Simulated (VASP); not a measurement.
# Si16C (a cell with a defect) in VASP: single point with PBE

Aim: the single point of Si16C (a cell with a defect) with PBE.

Program: VASP 6.6.1. These are calculated values, not measurements. Logs are shortened: lines on timing, memory, paths and dates and some standing lists are left out, and cuts for length are marked.

## (1) The cell of the first run

The cell holds a defect, 17 atoms: a = 7.679 Å, b = 7.679 Å, c = 7.679 Å, α = 60.00°, β = 60.00°, γ = 60.00°.

## (2) Single point, PBE, collinear spin

INCAR

```
  ALGO = Normal
  EDIFF = 1E-6
  ENCUT = 520
  GGA = PE
  ISIF = 2
  ISMEAR = -1
  ISPIN = 2
  LASPH = T
  LCHARG = F
  LORBIT = 11
  LREAL = Auto
  LWAVE = F
  MAGMOM = 0 0 0 0 0 0 0 0 0 0 0 0 0 0 0 0 0.06
  NBANDS = 52
  NELM = 150
  PREC = Accurate
  SIGMA = 0.02
```

KPOINTS

```
k-points
0
Gamma
  2 2 2
```

POSCAR

```
Si16C
1.0
    0.0000000000      5.4300000000      5.4300000000
    5.4300000000      0.0000000000      5.4300000000
    5.4300000000      5.4300000000      0.0000000000
Si C
16 1
Direct
    0.0267863720     -0.0292357274     -0.0067311234
    0.1402025783      0.1102762431      0.1050460405
    0.0404880295     -0.0174493554      0.4824033149
    0.1397513812      0.1179834254      0.6279650092
    0.0298710866      0.4683241252     -0.0463904236
    0.0968876611      0.6060405157      0.1220073665
   -0.0209852670      0.4687384899      0.4915377532
    0.1532780847      0.5896500921      0.5745672192
    0.5360128913     -0.0119613260     -0.0255524862
    0.6174677716      0.1322191529      0.1101012891
    0.5082780847      0.0368232044      0.4574125230
    0.6640607735      0.0904327808      0.5990515654
    0.4648434622      0.4968139963      0.0742725599
    0.6753222836      0.6032044199      0.1015837937
    0.5272191529      0.4860957643      0.4709944751
    0.5388674033      0.7051289134      0.7113167587
    0.6704235727      0.5218416206      0.5698895028
```

Potentials or basis: VASP PAW PBE potentials, release 64 (Si, C).

Run with:

```sh
$ cat potpaw_PBE.64/Si/POTCAR potpaw_PBE.64/C/POTCAR > POTCAR
$ mpirun -np 1 vasp_std > vasp.out
```

OUTCAR:

```text
EDIFF = 1E-6
   ENCUT = 520
   GGA = PE
   ISIF = 2
   ISMEAR = -1
   ISPIN = 2
   LASPH = T
   LORBIT = 11
   LREAL = Auto
   NELM = 150
   PREC = Accurate

 ion  position               nearest neighbor table
   1  0.027  0.971  0.993-   2 2.29   4 2.30   6 2.32  10 2.57
   2  0.140  0.110  0.105-   5 2.26   1 2.29   3 2.37   9 2.48
   3  0.040  0.983  0.482-  12 2.37   2 2.37   4 2.39   8 2.49
   4  0.140  0.118  0.628-   7 2.24   1 2.30  11 2.34   3 2.39
   5  0.030  0.468  0.954-  14 2.24   2 2.26   6 2.37   8 2.38
   6  0.097  0.606  0.122-   1 2.32   7 2.32   5 2.37  13 2.39
   7  0.979  0.469  0.492-  17 2.00   4 2.24   6 2.32   8 2.40  16 2.97
   8  0.153  0.590  0.575-  15 2.36   5 2.38   7 2.40   3 2.49
   9  0.536  0.988  0.974-  10 2.28  12 2.36  14 2.41   2 2.48
  10  0.617  0.132  0.110-  11 2.19   9 2.28  13 2.36   1 2.57
  11  0.508  0.037  0.457-  10 2.19  12 2.24  16 2.29   4 2.34
  12  0.664  0.090  0.599-  11 2.24   9 2.36   3 2.37  15 2.48  16 3.14
  13  0.465  0.497  0.074-  14 2.27  16 2.35  10 2.36   6 2.39
  14  0.675  0.603  0.102-   5 2.24  13 2.27  15 2.32   9 2.41
  15  0.527  0.486  0.471-  17 1.79  14 2.32   8 2.36  12 2.48  16 3.11
  16  0.539  0.705  0.711-  17 1.79  11 2.29  13 2.35   7 2.97  15 3.11  12 3.14
  17  0.670  0.522  0.570-  16 1.79  15 1.79   7 2.00

  LATTYP: Found a face centered cubic cell.
 ALAT       =    10.8600000000

  Lattice vectors:

 A1 = (   0.0000000000,   5.4300000000,   5.4300000000)
 A2 = (   5.4300000000,   0.0000000000,   5.4300000000)
 A3 = (   5.4300000000,   5.4300000000,   0.0000000000)

Analysis of symmetry for initial positions (statically):
=====================================================================
 Subroutine PRICEL returns:
 Original cell was already a primitive cell.

 Routine SETGRP: Setting up the symmetry group for a
 face centered cubic supercell.

 Subroutine GETGRP returns: Found  1 space group operations
 (whereof  1 operations were pure point group operations)
 out of a pool of 48 trial point group operations.

The static configuration has the point symmetry C_1 .

Analysis of symmetry for dynamics (positions and initial velocities):
=====================================================================
 Subroutine PRICEL returns:
 Original cell was already a primitive cell.

 Routine SETGRP: Setting up the symmetry group for a
 face centered cubic supercell.

 Subroutine GETGRP returns: Found  1 space group operations
 (whereof  1 operations were pure point group operations)
 out of a pool of 48 trial point group operations.

The dynamic configuration has the point symmetry C_1 .

Analysis of structural, dynamic, and magnetic symmetry:
=====================================================================
 Subroutine PRICEL returns:
 Original cell was already a primitive cell.

 Routine SETGRP: Setting up the symmetry group for a
 face centered cubic supercell.

 Subroutine GETGRP returns: Found  1 space group operations
 (whereof  1 operations were pure point group operations)
 out of a pool of 48 trial point group operations.

The overall configuration has the point symmetry C_1 .

 Subroutine INISYM returns: Found  1 space group operations
 (whereof  1 operations are pure point group operations),
 and found     1 'primitive' translations

----------------------------------------------------------------------------------------

                                     Primitive cell

  volume of cell :     320.2060

  direct lattice vectors                    reciprocal lattice vectors
     0.000000000  5.430000000  5.430000000    -0.092081031  0.092081031  0.092081031
     5.430000000  0.000000000  5.430000000     0.092081031 -0.092081031  0.092081031
     5.430000000  5.430000000  0.000000000     0.092081031  0.092081031 -0.092081031

  length of vectors
     7.679179644  7.679179644  7.679179644     0.159489025  0.159489025  0.159489025

[... 74 lines left out ...]
  0.500000  0.000000  0.500000      1.000000
   k-points           NKPTS =      8   k-points in BZ     NKDIM =      8   number of bands    NBANDS=     52
   number of dos      NEDOS =    301   number of ions     NIONS =     17
   total plane-waves  NPLWV = 216000
   dimension x,y,z NGX =    60 NGY =   60 NGZ =   60
   dimension x,y,z NGXF=   120 NGYF=  120 NGZF=  120
   ions per type =              16   1
   NGX,Y,Z   is equivalent  to a cutoff of  12.99, 12.99, 12.99 a.u.
   NGXF,Y,Z  is equivalent  to a cutoff of  25.98, 25.98, 25.98 a.u.
 SYSTEM =  unknown system
   PREC   = accura    normal or accurate (medium, high low for compatibility)
   ISTART =      0    job   : 0-new  1-cont  2-samecut
   ICHARG =      2    charge: 1-file 2-atom 10-const
   ISPIN  =      2    spin polarized calculation?
   LNONCOLLINEAR =      F non collinear calculations
   LSORBIT =      F    spin-orbit coupling
   LASPH  =      T    aspherical Exc in radial PAW
   ENCUT  =  520.0 eV  38.22 Ry    6.18 a.u.  14.28 14.28 14.28*2*pi/ulx,y,z
   NELM   =    150;   NELMIN=  2; NELMDL= -5     # of ELM steps
   EDIFF  = 0.1E-05   stopping-criterion for ELM
   LREAL  =      T    real-space projection
   EDIFFG = 0.1E-04   stopping-criterion for IOM
   NSW    =      0    number of steps for IOM
   IBRION =     -1    ionic relax: 0-MD 1-quasi-New 2-CG
   NFREE  =      0    steps in history (QN), initial steepest desc. (CG)
   ISIF   =      2    stress and relaxation
   ISYM   =      2    0-nonsym 1-usesym 2-fastsym
   POTIM  = 0.5000    time-step for ionic-motion
   TEBEG  =    0.0;   TEEND  =   0.0 temperature during run
   PSTRESS=    0.0 pullay stress
   NELECT =      68.0000    total number of electrons
   NUPDOWN=      -1.0000    fix difference up-down
   EMIN   =  10.00;   EMAX   =-10.00  energy-range for DOS
   EFERMI =   0.00;   METHOD = LEGACY
   ISMEAR =    -1;   SIGMA  =   0.02  broadening in eV -4-tet -1-fermi 0-gaus
   EFERMI_NEDOS =   21; number of points for ismear=-14 and -15
   IALGO  =     38    algorithm
   IMIX   =      4    mixing-type and parameters
     AMIX     =   0.40;   BMIX     =  1.00
     AMIX_MAG =   1.60;   BMIX_MAG =  1.00
  volume/ion in A,a.u.               =      18.84       127.11
  Fermi-wavevector in a.u.,A,eV,Ry     =   0.976715  1.845724 12.979587  0.953973
  Thomas-Fermi vector in A             =   2.107356
   LORBIT       =     11    0 simple, 1 ext, 2 COOP (PROOUT), +10 PAW based schemes
   GGA     = PE    functional components
   LHFCALC =     F    Hartree Fock is set to
   AEXX    =    0.0000 exact exchange contribution
   IVDW    =     0    specifies the selected vdW correction
   LEPSILON=     F    determine dielectric tensor
   LRPA    =     F    only Hartree local field effects (RPA)
 spin polarized calculation
  energy-cutoff  :      520.00
  volume of cell :      320.21
 maximum number of plane-waves:      8646
 NGX is ok and might be reduce to    60

 number of electron      67.9999999 magnetization       0.0014818

 Free energy of the ion-electron system (eV)
  ---------------------------------------------------
  ext. energy  EPLUGINS =         0.00000000
  ---------------------------------------------------
  free energy    TOTEN  =       -89.70635431 eV

  energy without entropy =      -89.69976477  energy(sigma->0) =      -89.70305954

 E-fermi :   6.4168     XC(G=0):  -9.5805

 val. band max:        6.4028689456   @ k =   0.0000   0.5000   0.5000
 cond. band min:       6.4315770711   @ k =   0.0000   0.0000   0.5000
 fundamental gap:      0.0287081256
 Fermi energy:         6.4168270128

 spin component 1

 k-point     1 :       0.0000    0.0000    0.0000
  band No.  band energies     occupation
      1      -6.7798      1.00000
      2      -5.2414      1.00000
      3      -4.0791      1.00000
      4      -3.8907      1.00000
      5      -3.5998      1.00000
      6      -2.9519      1.00000
[... 381 lines left out ...]
     45       9.9919      0.00000
     46      10.1415      0.00000
 Fermi energy:         6.4168270128

 spin component 2

 k-point     1 :       0.0000    0.0000    0.0000
  band No.  band energies     occupation
      1      -6.7796      1.00000
      2      -5.2412      1.00000
      3      -4.0791      1.00000
      4      -3.8906      1.00000
      5      -3.5998      1.00000
      6      -2.9518      1.00000
[... 381 lines left out ...]
     45       9.9920      0.00000
     46      10.1417      0.00000
 [bands above 46 left out]

------------------------ aborting loop because EDIFF is reached ----------------------------------------

  FORCE on cell =-STRESS in cart. coord.  units (eV):
  Direction    XX          YY          ZZ          XY          YZ          ZX
  --------------------------------------------------------------------------------------
  -------------------------------------------------------------------------------------
  Total       10.0256495      7.1065222      5.9026985      4.4814476     -3.9332511      1.6776581
  in kB       50.1641685     35.5580727     29.5346410     22.4232945    -19.6803477      8.3943011
  external PRESSURE =      38.4189607 kB  Pullay stress =       0.0000000 kB

 VOLUME and BASIS-vectors are now :
 -----------------------------------------------------------------------------
  energy-cutoff  :      520.00
  volume of cell :      320.21
      direct lattice vectors                 reciprocal lattice vectors
     0.000000000  5.430000000  5.430000000    -0.092081031  0.092081031  0.092081031
     5.430000000  0.000000000  5.430000000     0.092081031 -0.092081031  0.092081031
     5.430000000  5.430000000  0.000000000     0.092081031  0.092081031 -0.092081031

 POSITION                                       TOTAL-FORCE (eV/Angst)
 -----------------------------------------------------------------------------------
     10.66470      5.53890      5.41670         0.991192     -1.025442     -0.908327
      1.16920      1.33170      1.36010        -0.638447      1.796134      0.099237
      7.95470      2.83930      5.55510        -0.569679     -0.034099     -0.640418
      4.05050      4.16870      1.39950        -1.290384     -0.012233     -0.482945
      7.72110      5.34030      2.70520        -0.079494     -0.002766      1.156904
      3.95330      1.18860      3.81690        -0.521947      0.618849      0.482004
[... 9 lines left out ...]
      7.69130      6.78850      6.75490        -0.392167      0.239526     -0.368138
      5.92810      6.73490      6.47400         0.165850      1.368832      1.262273
 -----------------------------------------------------------------------------------
    total drift:                               -0.002365     -0.002671     -0.004417

  FREE ENERGIE OF THE ION-ELECTRON SYSTEM (eV)
  ---------------------------------------------------
  free  energy   TOTEN  =       -89.7063543086 eV

  energy  without entropy=      -89.6997647742  energy(sigma->0) =      -89.70305954

 total charge

# of ion       s       p       d       tot
------------------------------------------
    1        0.746   0.941   0.000   1.687
    2        0.742   0.959   0.000   1.701
    3        0.741   0.914   0.000   1.655
    4        0.750   0.961   0.000   1.711
    5        0.745   0.977   0.000   1.721
    6        0.754   0.928   0.000   1.682
[... 9 lines left out ...]
   16        0.805   0.890   0.000   1.695
   17        0.884   1.550   0.000   2.434
--------------------------------------------------
tot         12.958  16.541   0.000  29.499

 magnetization (x)

# of ion       s       p       d       tot
------------------------------------------
    1        0.000   0.000   0.000   0.000
    2       -0.000   0.000   0.000   0.000
    3        0.000   0.000   0.000   0.000
    4        0.000   0.000   0.000   0.000
    5        0.000   0.000   0.000   0.000
    6        0.000   0.000   0.000   0.000
[... 9 lines left out ...]
   16        0.000   0.000   0.000   0.000
   17        0.000   0.000   0.000   0.000
--------------------------------------------------
tot          0.000   0.000   0.000   0.000
```

It took 7.2 min on 1 thread of Intel Xeon 8481C, shared host; peak memory 0.71 GiB.

Results:

* Free energy: -89.7064 eV
* Pressure: 3.8 GPa
* Largest force: 2.520 eV/Å
* Band gap on the k mesh: zero (filled and empty bands overlap)
* Net moment: 0.00 μB per cell
* Valence electrons inside the program's atomic spheres: Si 1.69, 1.70, 1.66, 1.71, 1.72, 1.68, 1.65, 1.67, 1.75 (each value once); C 2.43

Forces in eV/Å, atoms in the order of the input:
```
Si   0.991 -1.025 -0.908
Si  -0.638  1.796  0.099
Si  -0.570 -0.034 -0.640
Si  -1.290 -0.012 -0.483
Si  -0.079 -0.003  1.157
Si  -0.522  0.619  0.482
Si   0.942 -1.758 -0.686
Si   1.301 -0.283  0.559
Si  -0.193 -0.944 -1.209
Si  -1.525  0.105  2.004
Si   1.056  0.360 -1.268
Si   1.136  0.297  1.181
Si  -0.498 -0.819 -0.726
Si   1.271 -0.806 -0.039
Si  -1.155  0.900 -0.417
Si  -0.392  0.240 -0.368
C    0.166  1.369  1.262
```

Stress tensor (GPa, compression positive):
```
 5.02  2.24  0.84
 2.24  3.56 -1.97
 0.84 -1.97  2.95
```

Caveat: the k points lie up to 0.50 Å⁻¹ apart, too coarse for converged energies and pressures of a metal.

The gap in the log of VASP goes by the Fermi energy; the results here count the filled bands.